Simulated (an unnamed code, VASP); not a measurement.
**One calculation of Ge, two programs**

The input POSCAR:

```
Ge
1.0
    0.0212765513      2.8368735117      2.8368735117
    2.8368735117      0.0212765513      2.8368735117
    2.8581500630      2.8581500630      0.0000000000
Ge
2
Direct
    0.0009270610      0.0009270610     -0.0009270610
    0.2490729390      0.2490729390      0.2509270610
```

INCAR.step1

```
SYSTEM = Ge
  ALGO = Normal
  EDIFF = 1E-5
  ENCUT = 520
  GGA = PE
  ISIF = 2
  ISMEAR = -1
  KPAR = 4
  LASPH = .True.
  LREAL = .False.
  LWAVE = .True.
  NBANDS = 21
  NELM = 60
  PREC = Accurate
  SIGMA = 0.02
```

File INCAR.step2:

```
SYSTEM = Ge
  ALGO = Normal
  EDIFF = 1E-6
  ENCUT = 520
  GGA = PE
  HFSCREEN = 0.2079
  ISIF = 2
  ISMEAR = -1
  ISTART = 1
  KPAR = 4
  LASPH = .True.
  LCHARG = .True.
  LHFCALC = .True.
  LREAL = .False.
  LVHAR = .True.
  LWAVE = .False.
  NBANDS = 21
  NELM = 60
  PREC = Accurate
  PRECFOCK = Normal
  SIGMA = 0.02
```

The input KPOINTS:

```
k-points
0
Gamma
  6 6 6
  0 0 0
```

Input for the unnamed code:

```yaml
crystal:
  lattice:
    - [0.0212765513, 2.8368735117, 2.8368735117]
    - [2.8368735117, 0.0212765513, 2.8368735117]
    - [2.858150063, 2.858150063, 0.0]
  atoms:
    - { symbol: Ge, position: [0.000927061, 0.000927061, -0.000927061] }
    - { symbol: Ge, position: [0.249072939, 0.249072939, 0.250927061] }
kpoints:
  mp_grid: { grid: [6, 6, 6] }
  band_path:
    path:
      - [0.0, 0.0, 0.0]
      - [0.5, 0.0, 0.5]
      - [0.625, 0.25, 0.625]
      - [0.375, 0.375, 0.75]
      - [0.5, 0.5, 0.5]
      - [0.5, 0.25, 0.75]
      - [-0.004232, -0.004232, -0.008464]
      - [-0.005208, -0.005208, -0.001912]
    npoints: 1
hamiltonian:
  xc: hse06
scf:
  occupations: { method: fermi_dirac, width: 0.02 }
  n_extra_bands: 4
output:
  forces: true
  stress: true
  eigenvalues: true
```

Change from the starting cell: shear_xy strain +1.5%.

Alike in both runs: task single point; functional HSE06; k mesh 6 × 6 × 6; occupations fermi-dirac, width 0.02 eV; no spin polarisation.

```csv
,VASP,unnamed code
version,VASP 6.6.1,unnamed code
potentials or method,"VASP PAW PBE potentials, release 64 (Ge_d)","plane waves, PAW"
plane-wave cutoff (eV),520,420
valence electrons in the cell,28,28
```

|  | VASP | unnamed code | unnamed code less VASP |
| --- | --- | --- | --- |
| pressure (GPa) | 0.4 | 0.4 | 0.00 |
| traceless stress, the component that is largest in VASP (GPa) | -1.02 | -1.02 | +0.001 |

With one functional, cell and mesh, what is left measures potentials, basis and numerics. The unnamed code's warnings: stress exchange threshold loose, stress scf threshold loose.

Run times:

|  | unnamed code | VASP |
| --- | --- | --- |
| wall time | 119 s | not given |
| run on | 2 threads | 4 cores (one MPI rank each) |
| processor | not recorded | Intel Xeon Platinum 8124M (Skylake/Cascade Lake) |
| launch command | `dft run input.yaml --threads 2 --pin off --max-ram 2211MiB --backend cpu --events-out ev --progress --plain --runs-dir out` | `mpirun -np 4 vasp_std > vasp.out` |

Each run was timed once on a host shared with other jobs, which can slow it. A run may also have computed things that aren't shown. The unnamed code was a development build.
